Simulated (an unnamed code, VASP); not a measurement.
**Ir in VASP and in the unnamed code**

```xyz
2
Lattice="2.7514 0.0069 0.0000 -1.3697 2.3793 0.0000 0.0000 0.0000 4.4623" Properties=species:S:1:pos:R:3 pbc="T T T"
Ir    1.3777    0.7977    3.3467
Ir    0.0040    1.5885    1.1156
```

Alike in both runs: task single point; functional LDA; k mesh 14 × 14 × 8; no spin polarisation.

```csv
,VASP,unnamed code
version,VASP 6.6.1,unnamed code
potentials or method,"VASP PAW LDA potentials, release 64 (Ir), cutoff 520 eV","plane waves, PAW"
occupations,"methfessel-paxton of order 1, width 0.1 eV","cold, width 0.1 eV"
valence electrons in the cell,18,34
```

```tsv
	VASP	unnamed code	unnamed code less VASP
pressure (GPa)	-15.9	-18.0	-2.05
traceless stress, the component that is largest in VASP (GPa)	-0.97	-0.97	+0.003
```

LDA's correlation is that of Perdew and Zunger in VASP and of Perdew and Wang (1992) in the unnamed code. VASP's potentials hold 18 valence electrons a cell and the unnamed code's 34, so a difference there can come from the potentials and not from the codes.

Neither program's run includes spin-orbit coupling.
